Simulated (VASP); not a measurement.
# MgSi15C15 (a cell with a defect) in VASP: settings compared, part 2 of 4

VASP 6.6.1.

### 3 Single point, LDA

Contents of INCAR:

```
  ALGO = Normal
  EDIFF = 1E-6
  ENCUT = 520
  GGA_COMPAT = F
  ISIF = 2
  ISMEAR = -1
  LASPH = T
  LCHARG = F
  LREAL = Auto
  LWAVE = F
  NBANDS = 82
  NELECT = 120.0
  NELM = 120
  PREC = Accurate
  SIGMA = 0.01
```

Contents of KPOINTS:

```
Automatic mesh
0
Gamma
  1 1 1
  0.25 0.25 0.25
```

Contents of POSCAR:

```
MgSi15C15
1.0
    6.1879230300      0.0000000600      0.0000000000
   -3.0939615600      5.3588985100      0.0000000000
    0.0000000000      0.0000000000     10.1287833600
Si Mg C
15 1 15
Direct
    0.3411800700      0.1713323100      0.9397914700
    0.0011747800     -0.0034470000      0.7393871300
   -0.0011684900      0.0026352800      0.1837359400
    0.3349356300      0.6664000600      0.9375460200
    0.1847216900      0.7987945200      0.4239597900
    0.0066639200      0.5050949400      0.6893365100
   -0.0043519900      0.4910775100      0.1857246800
    0.8328492300      0.1686656400      0.9406144300
    0.6702474100      0.3454776100      0.4329762600
    0.4997985700     -0.0029129200      0.6873380300
    0.5000705400      0.0064545600      0.1844222700
    0.8312381500      0.6578386800      0.9418452600
    0.6047921100      0.7994330800      0.4226642500
    0.5066350400      0.5093141800      0.6889103100
    0.4896349100      0.4921974500      0.1846456100
    0.1596177700      0.3137787700      0.4426085500
    0.3434555800      0.1725700900      0.7474344700
    0.1590472000      0.3272407900      0.2397253900
   -0.0004494100     -0.0029997800     -0.0056713600
    0.3374482400      0.6683299700      0.7503250700
    0.1623122200      0.8328543000      0.2460122400
   -0.0130204800      0.5147313600      0.5074220500
    0.0020122200      0.5003986600     -0.0004865100
    0.8337987100      0.1675842600      0.7473684700
    0.6637580400      0.3364684600      0.2482627600
    0.5023562100      0.0124476000      0.5003485600
    0.4999487100      0.0001506500     -0.0008287300
    0.8336109700      0.6579126200      0.7542638200
    0.6615764500      0.8324780800      0.2446220700
    0.5363163200      0.5256856200      0.5073213700
    0.5009453800      0.5019062000     -0.0008429500
```

Potentials or basis: VASP PAW LDA potentials, release 64 (Si, Mg, C).

Command:

```console
cat potpaw_LDA.64/Si/POTCAR potpaw_LDA.64/Mg/POTCAR potpaw_LDA.64/C/POTCAR > POTCAR
mpirun -np 1 vasp_std > vasp.out
```

OUTCAR:

```text
EDIFF = 1E-6
   ENCUT = 520
   ISIF = 2
   ISMEAR = -1
   LASPH = T
   LREAL = Auto
   NELECT = 120.0
   NELM = 120
   PREC = Accurate

 ion  position               nearest neighbor table
   1  0.341  0.171  0.940-  27 1.87  31 1.87  19 1.91  17 1.95   2 2.73  15 3.02  12 3.02  11 3.02
                             8 3.05   3 3.08   4 3.08   4 3.11  10 3.12  14 3.12   8 3.14
   2  0.001  0.997  0.739-  24 1.82  28 1.82  17 1.84  19 2.58   1 2.73   8 2.74  12 2.74  14 3.08
                             6 3.10  10 3.13  10 3.15
   3  0.999  0.003  0.184-  18 1.83  21 1.89  29 1.91  19 1.92   7 3.03  15 3.03   8 3.04  12 3.07
                             1 3.08  11 3.09  11 3.10  16 3.11
   4  0.335  0.666  0.938-  31 1.88  23 1.89  27 1.89  20 1.90  15 3.06   6 3.07  14 3.07   1 3.08
                            12 3.09  10 3.09   8 3.09  11 3.09   8 3.09  12 3.10   7 3.10   1 3.11
   5  0.185  0.799  0.424-  22 1.78  21 1.83  26 1.90  13 2.60   7 2.93  16 2.93  11 2.97   9 3.01
                             6 3.12  16 3.27
   6  0.007  0.505  0.689-  22 1.85  28 1.87  20 1.88  24 1.90  10 3.05   4 3.07  14 3.08   2 3.10
                            12 3.10  14 3.11  16 3.11   8 3.12   5 3.12  10 3.14
   7  0.996  0.491  0.186-  18 1.84  23 1.89  25 1.89  21 1.93   5 2.93   8 3.02   3 3.03  11 3.03
                            12 3.04  15 3.05   9 3.05   4 3.10  15 3.13  16 3.18
   8  0.833  0.169  0.941-  23 1.88  27 1.88  19 1.89  24 1.96   2 2.74   7 3.02  12 3.03   3 3.04
                            11 3.05   1 3.05   4 3.09   4 3.09   6 3.12  10 3.13   1 3.14
   9  0.670  0.345  0.433-  30 1.85  22 1.86  25 1.87  26 1.91   5 3.01  13 3.03   7 3.05  16 3.07
                            15 3.07  11 3.10  14 3.13  16 3.13
  10  0.500  0.997  0.687-  20 1.87  17 1.88  24 1.89  26 1.90  14 3.04   6 3.05   4 3.09   1 3.12
                             8 3.13   2 3.13   6 3.14  13 3.15   2 3.15  14 3.15
  11  0.500  0.006  0.184-  27 1.88  25 1.88  29 1.90  21 1.91  13 2.95   5 2.97   1 3.02   7 3.03
                            15 3.04   8 3.05   3 3.09   4 3.09   3 3.10   9 3.10
  12  0.831  0.658  0.942-  23 1.85  31 1.86  19 1.89  28 1.90   2 2.74   1 3.02   8 3.03   7 3.04
                            15 3.07   3 3.07   4 3.09  14 3.10   4 3.10   6 3.10
  13  0.605  0.799  0.423-  30 1.75  29 1.83  26 1.90   5 2.60  16 2.90  15 2.93  11 2.95   9 3.03
                            14 3.13  10 3.15  16 3.32
  14  0.507  0.509  0.689-  30 1.85  20 1.87  28 1.88  17 1.90  10 3.04   4 3.07   2 3.08   6 3.08
                            12 3.10   6 3.11  16 3.11   1 3.12  13 3.13   9 3.13  10 3.15
  15  0.490  0.492  0.185-  18 1.86  31 1.88  25 1.88  29 1.92  13 2.93   1 3.02   3 3.03  11 3.04
                             7 3.05   4 3.06  12 3.07   9 3.07   7 3.13  16 3.16
  16  0.160  0.314  0.443-  18 2.06  22 2.11  30 2.13  13 2.90   5 2.93   9 3.07   3 3.11   6 3.11
                            14 3.11   9 3.13  15 3.16   7 3.18   5 3.27  13 3.32
  17  0.343  0.173  0.747-   2 1.84  10 1.88  14 1.90   1 1.95
  18  0.159  0.327  0.240-   3 1.83   7 1.84  15 1.86  16 2.06
  19  1.000  0.997  0.994-   8 1.89  12 1.89   1 1.91   3 1.92   2 2.58
  20  0.337  0.668  0.750-  14 1.87  10 1.87   6 1.88   4 1.90
  21  0.162  0.833  0.246-   5 1.83   3 1.89  11 1.91   7 1.93
  22  0.987  0.515  0.507-   5 1.78   6 1.85   9 1.86  16 2.11
  23  0.002  0.500  1.000-  12 1.85   8 1.88   7 1.89   4 1.89
  24  0.834  0.168  0.747-   2 1.82  10 1.89   6 1.90   8 1.96
  25  0.664  0.336  0.248-   9 1.87  15 1.88  11 1.88   7 1.89
  26  0.502  0.012  0.500-  13 1.90  10 1.90   5 1.90   9 1.91
  27  0.500  0.000  0.999-   1 1.87  11 1.88   8 1.88   4 1.89
  28  0.834  0.658  0.754-   2 1.82   6 1.87  14 1.88  12 1.90
  29  0.662  0.832  0.245-  13 1.83  11 1.90   3 1.91  15 1.92
  30  0.536  0.526  0.507-  13 1.75  14 1.85   9 1.85  16 2.13
  31  0.501  0.502  0.999-  12 1.86   1 1.87   4 1.88  15 1.88

  LATTYP: Found a hexagonal cell.
 ALAT       =     6.1879230300
 C/A-ratio  =     1.6368631786

  Lattice vectors:

 A1 = (   6.1879230300,   0.0000000600,   0.0000000000)
 A2 = (  -3.0939615600,   5.3588985100,   0.0000000000)
 A3 = (   0.0000000000,   0.0000000000,  10.1287833600)

Analysis of symmetry for initial positions (statically):
=====================================================================
 Subroutine PRICEL returns:
 Original cell was already a primitive cell.
[... 157 lines left out ...]
   LSORBIT =      F    spin-orbit coupling
   LASPH  =      T    aspherical Exc in radial PAW
   ENCUT  =  520.0 eV  38.22 Ry    6.18 a.u.  11.51 11.51 18.83*2*pi/ulx,y,z
   NELM   =    120;   NELMIN=  2; NELMDL= -5     # of ELM steps
   EDIFF  = 0.1E-05   stopping-criterion for ELM
   LREAL  =      T    real-space projection
   EDIFFG = 0.1E-04   stopping-criterion for IOM
   NSW    =      0    number of steps for IOM
   IBRION =     -1    ionic relax: 0-MD 1-quasi-New 2-CG
   NFREE  =      0    steps in history (QN), initial steepest desc. (CG)
   ISIF   =      2    stress and relaxation
   ISYM   =      2    0-nonsym 1-usesym 2-fastsym
   POTIM  = 0.5000    time-step for ionic-motion
   TEBEG  =    0.0;   TEEND  =   0.0 temperature during run
   PSTRESS=    0.0 pullay stress
   NELECT =     120.0000    total number of electrons
   NUPDOWN=      -1.0000    fix difference up-down
   EMIN   =  10.00;   EMAX   =-10.00  energy-range for DOS
   EFERMI =   0.00;   METHOD = LEGACY
   ISMEAR =    -1;   SIGMA  =   0.01  broadening in eV -4-tet -1-fermi 0-gaus
   EFERMI_NEDOS =   21; number of points for ismear=-14 and -15
   IALGO  =     38    algorithm
   IMIX   =      4    mixing-type and parameters
     AMIX     =   0.40;   BMIX     =  1.00
     AMIX_MAG =   1.60;   BMIX_MAG =  1.00
  volume/ion in A,a.u.               =      10.83        73.12
  Fermi-wavevector in a.u.,A,eV,Ry     =   1.161652  2.195204 18.360180  1.349435
  Thomas-Fermi vector in A             =   2.298222
   LORBIT       =      0    0 simple, 1 ext, 2 COOP (PROOUT), +10 PAW based schemes
   GGA     = CA    functional components
   LHFCALC =     F    Hartree Fock is set to
   AEXX    =    0.0000 exact exchange contribution
   IVDW    =     0    specifies the selected vdW correction
   LEPSILON=     F    determine dielectric tensor
   LRPA    =     F    only Hartree local field effects (RPA)
 non-spin polarized calculation
  energy-cutoff  :      520.00
  volume of cell :      335.88
 maximum number of plane-waves:      9024
 NGX is ok and might be reduce to    48
   NGX = 23   NGY = 23   NGZ = 37

 number of electron     119.9999999 magnetization

 Free energy of the ion-electron system (eV)
  ---------------------------------------------------
  ext. energy  EPLUGINS =         0.00000000
  ---------------------------------------------------
  free energy    TOTEN  =      -267.93083609 eV

  energy without entropy =     -267.93083609  energy(sigma->0) =     -267.93083609

 E-fermi :   7.5688     XC(G=0): -11.2332

 val. band max:        7.3302036100   @ k =   0.2500   0.5000   0.2500
 cond. band min:       8.1177082762   @ k =   0.2500   0.2500   0.2500
 fundamental gap:      0.7875046662
 Fermi energy:         7.5688371236

 k-point     1 :       0.2500    0.2500    0.2500
  band No.  band energies     occupation
      1      -6.8970      2.00000
      2      -6.3272      2.00000
      3      -5.9391      2.00000
      4      -5.7973      2.00000
      5      -5.3624      2.00000
      6      -5.2868      2.00000
[... 439 lines left out ...]
     71      12.6044      0.00000
     72      12.7469      0.00000
 [bands above 72 left out]

------------------------ aborting loop because EDIFF is reached ----------------------------------------

  FORCE on cell =-STRESS in cart. coord.  units (eV):
  Direction    XX          YY          ZZ          XY          YZ          ZX
  --------------------------------------------------------------------------------------
  -------------------------------------------------------------------------------------
  Total      -26.5913194    -35.7670051    -19.9534932     -1.4993603      2.2555600      0.9261264
  in kB     -126.8448239   -170.6143040    -95.1813366     -7.1521870     10.7593799      4.4177703
  external PRESSURE =    -130.8801548 kB  Pullay stress =       0.0000000 kB

 VOLUME and BASIS-vectors are now :
 -----------------------------------------------------------------------------
  energy-cutoff  :      520.00
  volume of cell :      335.88
      direct lattice vectors                 reciprocal lattice vectors
     6.187923030  0.000000060  0.000000000     0.161605112  0.093302757  0.000000000
    -3.093961560  5.358898510  0.000000000    -0.000000002  0.186605511  0.000000000
     0.000000000  0.000000000 10.128783360     0.000000000  0.000000000  0.098728541

 POSITION                                       TOTAL-FORCE (eV/Angst)
 -----------------------------------------------------------------------------------
      1.58110      0.91815      9.51894        -0.113527     -0.005182      0.025955
     -3.07603      5.34043      7.48909         0.246936     -0.111340      0.018732
      6.17254      0.01412      1.86102        -0.096521     -0.063400      0.039378
      0.01074      3.57117      9.49620        -0.133460      0.085050     -0.032411
     -1.32840      4.28066      4.29420         0.248671     -0.184839      0.225109
     -1.52151      2.70675      6.98214         0.046705     -0.059500     -0.084237
[... 23 lines left out ...]
      1.69223      2.81710      5.13855         0.035019     -0.229806      0.016559
      1.54693      2.68966     10.12025         0.026243     -0.086030      0.043397
 -----------------------------------------------------------------------------------
    total drift:                               -0.006760     -0.017989      0.007286

  FREE ENERGIE OF THE ION-ELECTRON SYSTEM (eV)
  ---------------------------------------------------
  free  energy   TOTEN  =      -267.9308360931 eV

  energy  without entropy=     -267.9308360931  energy(sigma->0) =     -267.93083609
```

It took 8.4 min on 1 thread of Intel Xeon 8259CL, shared host; peak memory 0.4 GiB.

Results:

* Free energy: -267.9308 eV
* Largest force: 0.428 eV/Å

Forces in eV/Å, atoms in the order of the input:
```
Si  -0.114 -0.005  0.026
Si   0.247 -0.111  0.019
Si  -0.097 -0.063  0.039
Si  -0.133  0.085 -0.032
Si   0.249 -0.185  0.225
Si   0.047 -0.059 -0.084
Si  -0.216  0.197 -0.102
Si  -0.153  0.082 -0.066
Si   0.192 -0.105  0.090
Si   0.087 -0.004 -0.092
Si  -0.060  0.039  0.017
Si  -0.100  0.095 -0.073
Si  -0.128  0.259 -0.034
Si   0.078 -0.061 -0.009
Si   0.035  0.058  0.021
Mg   0.012  0.145 -0.018
C   -0.205 -0.050  0.066
C    0.287 -0.250 -0.158
C    0.107 -0.015  0.041
C   -0.166  0.060  0.042
C    0.122 -0.152 -0.031
C   -0.171  0.343 -0.189
C    0.093 -0.040  0.054
C   -0.235  0.229  0.084
C    0.124 -0.113 -0.043
C   -0.003 -0.131 -0.153
C    0.093 -0.065  0.008
C   -0.153  0.195  0.213
C    0.101 -0.063  0.081
C    0.035 -0.230  0.017
C    0.026 -0.086  0.043
```

Caveat: the k points lie up to 0.59 Å⁻¹ apart; the cell carries a net charge on a neutralising background, which shifts energy and pressure; the cell is charged against a uniform background, so pressure and absolute levels hang on convention.

### 4 Single point, LDA

Contents of INCAR:

```
ALGO     = Normal         # electronic algorithm
EDIFF    = 1E-6           # SCF threshold, eV
ENCUT    = 520            # plane-wave cutoff, eV
GGA      = CA             # functional
GGA_COMPAT= False        
ISIF     = 2              # what is computed and relaxed
ISMEAR   = -1             # smearing method
LASPH    = True           # aspherical terms in the spheres
LCHARG   = False          # write CHGCAR
LREAL    = Auto         
LWAVE    = False          # write WAVECAR
NBANDS   = 82             # bands
NELECT   = 120.0        
NELM     = 120            # most SCF steps
PREC     = Accurate       # precision mode
SIGMA    = 0.01           # smearing width, eV
```

KPOINTS is that of step 3.

Contents of POSCAR:

```
MgSi15C15
1.0
    6.1879230300      0.0000000600      0.0000000000
   -3.0939615600      5.3588985100      0.0000000000
    0.0000000000      0.0000000000     10.1287833600
Si Mg C
15 1 15
Direct
    0.3284708600      0.1713169800      0.9337890300
   -0.0262214000     -0.0321903500      0.6978332800
   -0.0054271300      0.0056528600      0.1841698900
    0.3361401700      0.6684952300      0.9393542700
    0.1284766700      0.7874710100      0.4355938500
    0.0112411100      0.4874244200      0.6920937700
   -0.0007376400      0.4962839800      0.1884918900
    0.8299403200      0.1621633900      0.9387826900
    0.7106735700      0.3664063500      0.4359321200
    0.4966485000      0.0013012200      0.6859938800
    0.4840913800      0.0118018300      0.1829793000
    0.8392279300      0.6604619100      0.9466469700
    0.6267696100      0.8652390400      0.4147264400
    0.5332388700      0.5260739800      0.6978649300
    0.4883123800      0.4994151200      0.1844691300
    0.2022633000      0.2885630000      0.4468828100
    0.3285530100      0.1718335800      0.7328990100
    0.1616870300      0.3303412300      0.2460613800
   -0.0024734400     -0.0025501300     -0.0019912400
    0.3452848200      0.6702781000      0.7490245800
    0.1497963100      0.8318669000      0.2520834300
    0.0210763800      0.4788468800      0.5098744100
    0.0017850300      0.4941928900      0.0030221800
    0.8268851200      0.1528079800      0.7490310200
    0.6649269300      0.3469541800      0.2523227500
    0.4712926200      0.0240708400      0.5000442500
    0.4942017100      0.0064263500     -0.0038865200
    0.8510259400      0.6512419400      0.7643581700
    0.6489071200      0.8420916600      0.2383660800
    0.7702258100      0.7321596700      0.5125533500
    0.5019148600      0.5016693300     -0.0016249600
```

Command:

```console
cat potpaw_LDA.64/Si/POTCAR potpaw_LDA.64/Mg/POTCAR potpaw_LDA.64/C/POTCAR > POTCAR
mpirun -np 1 vasp_std > vasp.out
```

It took 8.4 min on 1 thread of Intel Xeon 8259CL, shared host; peak memory 0.4 GiB.

Results (log left out):

```
Free energy   : -264.6650 eV
Largest force : 0.383 eV/Å
```

Forces on the atoms (eV/Å):
```
Si  -0.074  0.040  0.027
Si   0.239 -0.054  0.010
Si   0.027  0.021  0.025
Si  -0.128  0.056 -0.018
Si   0.326  0.058  0.181
Si   0.103 -0.048 -0.138
Si  -0.137  0.116 -0.126
Si  -0.087  0.065  0.022
Si   0.090 -0.348  0.114
Si   0.015 -0.073 -0.040
Si  -0.077  0.074  0.004
Si  -0.115  0.022 -0.068
Si  -0.088  0.112 -0.339
Si   0.137 -0.166  0.059
Si  -0.038 -0.111  0.003
Mg  -0.091  0.068 -0.075
C   -0.168  0.067  0.115
C    0.360 -0.063 -0.115
C    0.047 -0.062  0.076
C   -0.225  0.109 -0.030
C    0.102 -0.093 -0.148
C   -0.315  0.093  0.043
C    0.212  0.058 -0.042
C   -0.141  0.255 -0.079
C    0.080 -0.160 -0.079
C   -0.082  0.092 -0.148
C   -0.061 -0.147  0.083
C   -0.180 -0.031  0.116
C    0.075  0.111  0.318
C    0.185 -0.004  0.209
C    0.010 -0.058  0.040
```

Levels at points of the mesh, in eV from the Fermi level:
| k point | band 57 | band 58 | band 59 | band 60 | band 61 | band 62 | band 63 | band 64 |
| --- | --- | --- | --- | --- | --- | --- | --- | --- |
| (0.25, 0.25, 0.25) | -1.48 | -1.25 | -0.81 | -0.39 | 0.60 | 1.67 | 2.07 | 2.27 |

Caveat: the k points lie up to 0.59 Å⁻¹ apart; the cell carries a net charge on a neutralising background, which shifts energy and pressure; the cell is charged against a uniform background, so pressure and absolute levels hang on convention.

(Part 2 of 4 ends here.)
